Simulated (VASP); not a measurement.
# Ti (Fd-3m) in VASP: further runs

Runs on Ti. Level: revPBE. Tasks: single point.

Program: VASP 6.6.1. These are calculated values, not measurements. Logs are shortened: lines on timing, memory, paths and dates and some standing lists are left out, and cuts for length are marked.

### Step 1. The cell of the first run

Symmetry: Fd-3m, No. 227, cubic system. Conventional cell: a = 5.940 Å, b = 5.940 Å, c = 5.940 Å, α = 90.00°, β = 90.00°, γ = 90.00°. Within 3.4 Å of Ti (site symmetry -43m) lie 4 Ti at 2.57 Å.

This isn't the form of Ti at room conditions, which is hcp.

### Step 2. Single point, revPBE (26.20 Å³/atom)

INCAR reads:

```
SYSTEM = Ti
ALGO = Normal ; EDIFF = 1E-6
ENCUT = 500 ; GGA = RE
GGA_COMPAT = .False. ; ISIF = 2
ISMEAR = -1 ; LASPH = .True.
LCHARG = .False. ; LREAL = .False.
LWAVE = .False. ; NBANDS = 19
NELM = 120 ; PREC = Accurate
SIGMA = 0.1
```

KPOINTS reads:

```
k-points
0
Gamma
  11 11 11
  0 0 0
```

POSCAR reads:

```
Ti
1.0
    0.0000000000      2.9700107224      2.9700107224
    2.9700107224      0.0000000000      2.9700107224
    2.9700107224      2.9700107224      0.0000000000
Ti
2
Direct
    0.1250000000      0.1250000000      0.1250000000
    0.8750000000      0.8750000000      0.8750000000
```

Potentials or basis: VASP PAW PBE potentials, release 64 (Ti_sv).

Started as:

```console
> cat potpaw_PBE.64/Ti_sv/POTCAR > POTCAR
> mpirun -np 1 vasp_std > vasp.out
```

OUTCAR:

```text
SYSTEM = Ti
   EDIFF = 1E-6
   ENCUT = 500
   GGA = RE
   ISIF = 2
   ISMEAR = -1
   LASPH = .True.
   LREAL = .False.
   NELM = 120
   PREC = Accurate

 ion  position               nearest neighbor table
   1  0.125  0.125  0.125-   2 2.57   2 2.57   2 2.57   2 2.57
   2  0.875  0.875  0.875-   1 2.57   1 2.57   1 2.57   1 2.57

  LATTYP: Found a face centered cubic cell.
 ALAT       =     5.9400214448

  Lattice vectors:

 A1 = (   0.0000000000,   2.9700107224,   2.9700107224)
 A2 = (   2.9700107224,   0.0000000000,   2.9700107224)
 A3 = (   2.9700107224,   2.9700107224,   0.0000000000)

Analysis of symmetry for initial positions (statically):
=====================================================================
 Subroutine PRICEL returns:
 Original cell was already a primitive cell.

 Routine SETGRP: Setting up the symmetry group for a
 face centered cubic supercell.

 Subroutine GETGRP returns: Found 48 space group operations
 (whereof 12 operations were pure point group operations)
 out of a pool of 48 trial point group operations.

The static configuration has the point symmetry D_3d.
 The point group associated with its full space group is O_h .

Analysis of symmetry for dynamics (positions and initial velocities):
=====================================================================
 Subroutine PRICEL returns:
 Original cell was already a primitive cell.

 Routine SETGRP: Setting up the symmetry group for a
 face centered cubic supercell.

 Subroutine GETGRP returns: Found 48 space group operations
 (whereof 12 operations were pure point group operations)
 out of a pool of 48 trial point group operations.

The dynamic configuration has the point symmetry D_3d.
 The point group associated with its full space group is O_h .

 Subroutine INISYM returns: Found 48 space group operations
 (whereof 12 operations are pure point group operations),
 and found     1 'primitive' translations

----------------------------------------------------------------------------------------

                                     Primitive cell

  volume of cell :      52.3967

  direct lattice vectors                    reciprocal lattice vectors
     0.000000000  2.970010722  2.970010722    -0.168349561  0.168349561  0.168349561
     2.970010722  0.000000000  2.970010722     0.168349561 -0.168349561  0.168349561
     2.970010722  2.970010722  0.000000000     0.168349561  0.168349561 -0.168349561

  length of vectors
     4.200229444  4.200229444  4.200229444     0.291589992  0.291589992  0.291589992

  position of ions in fractional coordinates (direct lattice)
     0.125000000  0.125000000  0.125000000
     0.875000000  0.875000000  0.875000000

  ion indices of the primitive-cell ions
   primitive index   ion index
                 1           1
                 2           2

----------------------------------------------------------------------------------------

 KPOINTS: k-points

Automatic generation of k-mesh.
 Grid dimensions read from file:
 generate k-points for:   11   11   11

 Generating k-lattice:

  Cartesian coordinates                     Fractional coordinates (reciprocal lattice)
    -0.015304506  0.015304506  0.015304506     0.090909091  0.000000000  0.000000000
     0.015304506 -0.015304506  0.015304506     0.000000000  0.090909091  0.000000000
     0.015304506  0.015304506 -0.015304506     0.000000000  0.000000000  0.090909091

  Length of vectors
     0.026508181  0.026508181  0.026508181

  Shift w.r.t. Gamma in fractional coordinates (k-lattice)
     0.000000000  0.000000000  0.000000000

 Subroutine IBZKPT returns following result:
 ===========================================

 Found     56 irreducible k-points:

 Following reciprocal coordinates:
            Coordinates               Weight
  0.000000  0.000000  0.000000      1.000000
  0.090909  0.000000  0.000000      8.000000
  0.181818  0.000000  0.000000      8.000000
  0.272727  0.000000  0.000000      8.000000
  0.363636  0.000000  0.000000      8.000000
  0.454545  0.000000  0.000000      8.000000
[... 16 lines left out ...]
 -0.272727  0.181818  0.000000     24.000000
 -0.181818  0.181818  0.000000     12.000000
 [... further k-points ...]
   k-points           NKPTS =     56   k-points in BZ     NKDIM =     56   number of bands    NBANDS=     19
   number of dos      NEDOS =    301   number of ions     NIONS =      2
   total plane-waves  NPLWV =  32768
   dimension x,y,z NGX =    32 NGY =   32 NGZ =   32
   dimension x,y,z NGXF=    64 NGYF=   64 NGZF=   64
   ions per type =               2
   NGX,Y,Z   is equivalent  to a cutoff of  12.67, 12.67, 12.67 a.u.
   NGXF,Y,Z  is equivalent  to a cutoff of  25.33, 25.33, 25.33 a.u.
 SYSTEM =  Ti
   PREC   = accura    normal or accurate (medium, high low for compatibility)
   ISTART =      0    job   : 0-new  1-cont  2-samecut
   ICHARG =      2    charge: 1-file 2-atom 10-const
   ISPIN  =      1    spin polarized calculation?
   LNONCOLLINEAR =      F non collinear calculations
   LSORBIT =      F    spin-orbit coupling
   LASPH  =      T    aspherical Exc in radial PAW
   ENCUT  =  500.0 eV  36.75 Ry    6.06 a.u.   7.66  7.66  7.66*2*pi/ulx,y,z
   NELM   =    120;   NELMIN=  2; NELMDL= -5     # of ELM steps
   EDIFF  = 0.1E-05   stopping-criterion for ELM
   LREAL  =      F    real-space projection
   EDIFFG = 0.1E-04   stopping-criterion for IOM
   NSW    =      0    number of steps for IOM
   IBRION =     -1    ionic relax: 0-MD 1-quasi-New 2-CG
   NFREE  =      0    steps in history (QN), initial steepest desc. (CG)
   ISIF   =      2    stress and relaxation
   ISYM   =      2    0-nonsym 1-usesym 2-fastsym
   POTIM  = 0.5000    time-step for ionic-motion
   TEBEG  =    0.0;   TEEND  =   0.0 temperature during run
   PSTRESS=    0.0 pullay stress
   NELECT =      24.0000    total number of electrons
   NUPDOWN=      -1.0000    fix difference up-down
   EMIN   =  10.00;   EMAX   =-10.00  energy-range for DOS
   EFERMI =   0.00;   METHOD = LEGACY
   ISMEAR =    -1;   SIGMA  =   0.10  broadening in eV -4-tet -1-fermi 0-gaus
   EFERMI_NEDOS =   21; number of points for ismear=-14 and -15
   IALGO  =     38    algorithm
   IMIX   =      4    mixing-type and parameters
     AMIX     =   0.40;   BMIX     =  1.00
     AMIX_MAG =   1.60;   BMIX_MAG =  1.00
  volume/ion in A,a.u.               =      26.20       176.80
  Fermi-wavevector in a.u.,A,eV,Ry     =   1.261955  2.384749 21.667695  1.592531
  Thomas-Fermi vector in A             =   2.395388
   LORBIT       =      0    0 simple, 1 ext, 2 COOP (PROOUT), +10 PAW based schemes
   GGA     = RE    functional components
   LHFCALC =     F    Hartree Fock is set to
   AEXX    =    0.0000 exact exchange contribution
   IVDW    =     0    specifies the selected vdW correction
   LEPSILON=     F    determine dielectric tensor
   LRPA    =     F    only Hartree local field effects (RPA)
 non-spin polarized calculation
  energy-cutoff  :      500.00
  volume of cell :       52.40
 maximum number of plane-waves:      1363
   NGX = 15   NGY = 15   NGZ = 15

 number of electron      24.0000006 magnetization

 Free energy of the ion-electron system (eV)
  ---------------------------------------------------
  ext. energy  EPLUGINS =         0.00000000
  ---------------------------------------------------
  free energy    TOTEN  =       -10.42650210 eV

  energy without entropy =      -10.16468235  energy(sigma->0) =      -10.29559222

 E-fermi :   4.3639     XC(G=0):  -9.3272

 val. band max:        4.3483775110   @ k =  -0.3636   0.3636   0.1818
 cond. band min:       4.3659711390   @ k =   0.3636   0.2727   0.0909
 fundamental gap:      0.0175936280
 Fermi energy:         4.3639060803

 k-point     1 :       0.0000    0.0000    0.0000
  band No.  band energies     occupation
      1     -52.5239      2.00000
      2     -52.2128      2.00000
      3     -28.8810      2.00000
      4     -28.8810      2.00000
      5     -28.8810      2.00000
      6     -28.3691      2.00000
[... 11 lines left out ...]
     18       7.7346      0.00000
     19       7.7346      0.00000

 k-point     2 :       0.0909    0.0000    0.0000
  band No.  band energies     occupation
      1     -52.5192      2.00000
      2     -52.2175      2.00000
      3     -28.8861      2.00000
      4     -28.8861      2.00000
      5     -28.8806      2.00000
      6     -28.3704      2.00000
[... 11 lines left out ...]
     18       7.7280      0.00000
     19       7.7280      0.00000

 k-point     3 :       0.1818    0.0000    0.0000
  band No.  band energies     occupation
      1     -52.5060      2.00000
      2     -52.2311      2.00000
      3     -28.8996      2.00000
      4     -28.8996      2.00000
      5     -28.8799      2.00000
      6     -28.3735      2.00000
[... 11 lines left out ...]
     18       7.7013      0.00000
     19       7.7013      0.00000

 k-point     4 :       0.2727    0.0000    0.0000
  band No.  band energies     occupation
      1     -52.4863      2.00000
      2     -52.2511      2.00000
      3     -28.9163      2.00000
      4     -28.9163      2.00000
      5     -28.8794      2.00000
      6     -28.3773      2.00000
[... 11 lines left out ...]
     18       7.6378      0.00000
     19       7.6378      0.00000

 k-point     5 :       0.3636    0.0000    0.0000
  band No.  band energies     occupation
      1     -52.4647      2.00000
      2     -52.2731      2.00000
      3     -28.9308      2.00000
      4     -28.9308      2.00000
      5     -28.8792      2.00000
      6     -28.3803      2.00000
[... 11 lines left out ...]
     18       7.5251      0.00000
     19       7.5251      0.00000
[... 334 lines left out ...]
      2     -52.3075      2.00000
      3     -28.9888      2.00000
      4     -28.9571      2.00000
      5     -28.7955      2.00000
      6     -28.4616      2.00000
[... 11 lines left out ...]
     18       7.4298      0.00000
     19       7.4880      0.00000

 k-point    22 :      -0.3636    0.1818    0.0000
  band No.  band energies     occupation
      1     -52.4377      2.00000
      2     -52.3003      2.00000
      3     -28.9886      2.00000
      4     -28.9474      2.00000
      5     -28.8044      2.00000
      6     -28.4522      2.00000
[... 11 lines left out ...]
     18       7.0927      0.00000
     19       7.7158      0.00000

 k-point    23 :      -0.2727    0.1818    0.0000
  band No.  band energies     occupation
      1     -52.4574      2.00000
      2     -52.2805      2.00000
      3     -28.9764      2.00000
      4     -28.9321      2.00000
      5     -28.8223      2.00000
      6     -28.4335      2.00000
[... 11 lines left out ...]
     18       7.0404      0.00000
     19       7.8298      0.00000

 k-point    24 :      -0.1818    0.1818    0.0000
  band No.  band energies     occupation
      1     -52.4788      2.00000
      2     -52.2587      2.00000
      3     -28.9538      2.00000
      4     -28.9155      2.00000
      5     -28.8445      2.00000
      6     -28.4105      2.00000
[... 11 lines left out ...]
     18       7.2857      0.00000
     19       7.8494      0.00000

 [... further k-points ...]

------------------------ aborting loop because EDIFF is reached ----------------------------------------

  FORCE on cell =-STRESS in cart. coord.  units (eV):
  Direction    XX          YY          ZZ          XY          YZ          ZX
  --------------------------------------------------------------------------------------
  -------------------------------------------------------------------------------------
  Total       -0.5770046     -0.5770046     -0.5770046      0.0000000     -0.0000000     -0.0000000
  in kB      -17.6435433    -17.6435433    -17.6435433      0.0000000     -0.0000000     -0.0000000
  external PRESSURE =     -17.6435433 kB  Pullay stress =       0.0000000 kB

 VOLUME and BASIS-vectors are now :
 -----------------------------------------------------------------------------
  energy-cutoff  :      500.00
  volume of cell :       52.40
      direct lattice vectors                 reciprocal lattice vectors
     0.000000000  2.970010722  2.970010722    -0.168349561  0.168349561  0.168349561
     2.970010722  0.000000000  2.970010722     0.168349561 -0.168349561  0.168349561
     2.970010722  2.970010722  0.000000000     0.168349561  0.168349561 -0.168349561

 POSITION                                       TOTAL-FORCE (eV/Angst)
 -----------------------------------------------------------------------------------
      0.74250      0.74250      0.74250         0.000000      0.000000      0.000000
      5.19752      5.19752      5.19752        -0.000000     -0.000000     -0.000000
 -----------------------------------------------------------------------------------
    total drift:                                0.000000      0.000000     -0.000000

  FREE ENERGIE OF THE ION-ELECTRON SYSTEM (eV)
  ---------------------------------------------------
  free  energy   TOTEN  =       -10.4265020966 eV

  energy  without entropy=      -10.1646823496  energy(sigma->0) =      -10.29559222
```

Wall time 25 s (1 thread of Intel Xeon 8481C, shared host); peak memory 0.19 GiB.

What came out:

| Item | Value |
| --- | --- |
| Free energy | -10.4265 eV |
| Pressure | -1.8 GPa |
| Band gap on the k mesh | zero (bands 12 and 13 overlap by 0.18 eV) |

Levels at points of the mesh, in eV from the Fermi level:
```tsv
k point	band 10	band 11	band 12	band 13	band 14	band 15
(0.00, 0.00, 0.00)	-0.39	-0.39	-0.12	-0.12	-0.12	1.51
```

Caveat: the PAW data sets were made with another functional, which shifts forces and pressure a little.

### Step 3. Single point, revPBE (27.17 Å³/atom)

This run uses another cell than the first one, of 27.17 Å³/atom.

INCAR reads:

```
SYSTEM = Ti
PREC = Accurate ; ENCUT = 500
EDIFF = 1E-6 ; ISMEAR = -1
SIGMA = 0.1 ; LREAL = .False.
LASPH = .True. ; NELM = 120
ALGO = Normal ; ISIF = 2
LWAVE = .False. ; LCHARG = .True.
GGA = RE ; LELF = .True.
LVHAR = .True. ; NBANDS = 19
GGA_COMPAT = .False.
```

KPOINTS reads:

```
regular mesh
0
Gamma
  11 11 11
  0 0 0
```

POSCAR reads:

```
Ti
1.0
    0.0000000000      3.0062339353      3.0062339353
    3.0062339353      0.0000000000      3.0062339353
    3.0062339353      3.0062339353      0.0000000000
Ti
2
Direct
    0.1250000000      0.1250000000      0.1250000000
    0.8750000000      0.8750000000      0.8750000000
```

Potentials or basis: VASP PAW PBE potentials, release 64 (Ti_sv).

Started as:

```console
> cat potpaw_PBE.64/Ti_sv/POTCAR > POTCAR
> mpirun -np 1 vasp_std > vasp.out
```

OUTCAR:

```text
SYSTEM = Ti
   PREC = Accurate
   ENCUT = 500
   EDIFF = 1E-6
   ISMEAR = -1
   LREAL = .False.
   LASPH = .True.
   NELM = 120
   ISIF = 2
   GGA = RE

 ion  position               nearest neighbor table
   1  0.125  0.125  0.125-   2 2.60   2 2.60   2 2.60   2 2.60
   2  0.875  0.875  0.875-   1 2.60   1 2.60   1 2.60   1 2.60

  LATTYP: Found a face centered cubic cell.
 ALAT       =     6.0124678706

  Lattice vectors:

[... 715 lines left out ...]

------------------------ aborting loop because EDIFF is reached ----------------------------------------

  FORCE on cell =-STRESS in cart. coord.  units (eV):
  Direction    XX          YY          ZZ          XY          YZ          ZX
  --------------------------------------------------------------------------------------
  -------------------------------------------------------------------------------------
  Total       -0.8210789     -0.8210789     -0.8210789      0.0000000     -0.0000000      0.0000000
  in kB      -24.2101316    -24.2101316    -24.2101316      0.0000000     -0.0000000      0.0000000
  external PRESSURE =     -24.2101316 kB  Pullay stress =       0.0000000 kB

 VOLUME and BASIS-vectors are now :
 -----------------------------------------------------------------------------
  energy-cutoff  :      500.00
  volume of cell :       54.34
      direct lattice vectors                 reciprocal lattice vectors
     0.000000000  3.006233935  3.006233935    -0.166321055  0.166321055  0.166321055
     3.006233935  0.000000000  3.006233935     0.166321055 -0.166321055  0.166321055
     3.006233935  3.006233935  0.000000000     0.166321055  0.166321055 -0.166321055

 POSITION                                       TOTAL-FORCE (eV/Angst)
 -----------------------------------------------------------------------------------
      0.75156      0.75156      0.75156         0.000000      0.000000      0.000000
      5.26091      5.26091      5.26091        -0.000000     -0.000000     -0.000000
 -----------------------------------------------------------------------------------
    total drift:                                0.000000      0.000000     -0.000000

  FREE ENERGIE OF THE ION-ELECTRON SYSTEM (eV)
  ---------------------------------------------------
  free  energy   TOTEN  =       -10.4018758881 eV

  energy  without entropy=      -10.1262540835  energy(sigma->0) =      -10.26406499
```

OSZICAR:

```text
N       E                     dE             d eps       ncg     rms          rms(c)
DAV:   1     0.267454250288E+03    0.26745E+03   -0.12801E+04  2128   0.138E+03
DAV:   2     0.189163852257E+02   -0.24854E+03   -0.24498E+03  2177   0.423E+02
DAV:   3    -0.941490349127E+01   -0.28331E+02   -0.27545E+02  4159   0.116E+02
DAV:   4    -0.113639374447E+02   -0.19490E+01   -0.19369E+01  2573   0.306E+01
DAV:   5    -0.114864361189E+02   -0.12250E+00   -0.12233E+00  3224   0.561E+00    0.745E+00
DAV:   6    -0.103444403150E+02    0.11420E+01   -0.96689E+00  2818   0.220E+01    0.251E+00
DAV:   7    -0.103625938291E+02   -0.18154E-01   -0.38159E-01  2683   0.506E+00    0.189E+00
DAV:   8    -0.104015156194E+02   -0.38922E-01   -0.21157E-01  2339   0.403E+00    0.100E+00
DAV:   9    -0.104017041556E+02   -0.18854E-03   -0.31864E-02  2362   0.155E+00    0.102E-01
DAV:  10    -0.104018757961E+02   -0.17164E-03   -0.28754E-03  3055   0.467E-01    0.508E-02
DAV:  11    -0.104018693751E+02    0.64210E-05   -0.29085E-04  2693   0.121E-01    0.256E-02
DAV:  12    -0.104018755972E+02   -0.62221E-05   -0.16638E-05  2357   0.270E-02    0.372E-03
DAV:  13    -0.104018758881E+02   -0.29093E-06   -0.84587E-07  1520   0.683E-03
   1 F= -.10401876E+02 E0= -.10264065E+02  d E =-.275622E+00
```

stdout:

```text
POSCAR found type information on POSCAR Ti
 POSCAR found :  1 types and       2 ions
 scaLAPACK will be used
 -----------------------------------------------------------------------------
|                                                                             |
|                                                                             |
|     You enforced a specific xc type in the INCAR file but a different       |
|     I HOPE YOU KNOW WHAT YOU ARE DOING!                                     |
|                                                                             |
 -----------------------------------------------------------------------------

 LDA part: xc-table for (Slater+PW92), standard interpolation
 POSCAR, INCAR and KPOINTS ok, starting setup
 FFT: planning ... GRIDC
 FFT: planning ... GRID_SOFT
 FFT: planning ... GRID
 WAVECAR not read
 entering main loop
```

Run time: 27 s. Hardware: 1 thread of Intel Xeon 8481C, shared host; peak memory 0.2 GiB.

What came out:

```
Free energy            : -10.4019 eV
Pressure               : -2.4 GPa
Band gap on the k mesh : zero (bands 12 and 13 overlap by 0.17 eV)
```

Caveat: the PAW data sets were made with another functional, which shifts forces and pressure a little.
